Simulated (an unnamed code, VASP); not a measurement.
Fe: VASP beside the unnamed code

```xyz
1
Lattice="-1.3498 1.3498 1.3498 1.3498 -1.3498 1.3498 1.3498 1.3498 -1.3498" Properties=species:S:1:pos:R:3 pbc="T T T"
Fe    0.0000    0.0000    0.0000
```

Alike in both runs: task single point; functional LDA; k mesh 16 × 16 × 16; occupations fermi-dirac, width 0.1 eV; no spin polarisation.

|  | VASP | unnamed code |
| --- | --- | --- |
| version | VASP 6.6.1 | unnamed code |
| potentials or method | VASP PAW LDA potentials, release 64 (Fe), cutoff 600 eV | plane waves (420 eV) with PAW, scalar-relativistic |
| valence electrons in the cell | 8 | 16 |

```tsv
	VASP	unnamed code	unnamed code less VASP
pressure (GPa)	-0.2	0.1	+0.34
```

LDA's correlation is that of Perdew and Zunger in VASP and of Perdew and Wang (1992) in the unnamed code. VASP's potentials hold 8 valence electrons a cell and the unnamed code's 16, so a difference there can come from the potentials and not from the codes.

How long it took:

|  | VASP | unnamed code |
| --- | --- | --- |
| wall time | not given | 0.87 s |
| run on | 1 core | 2 threads |
| processor | Intel Xeon 6975P-C (Granite Rapids) | Arm Neoverse V2 |
| launch command | `mpirun -np 1 vasp_std > vasp.out` | `dft run input.yaml --threads 2 --pin off --max-ram 5120MiB --backend cpu --events-out ev --progress --plain --runs-dir out` |

Each run was timed once on a host shared with other jobs, which can slow it. A time includes anything else that the run computed. The unnamed code was a development build. These times show the scale of the cost.
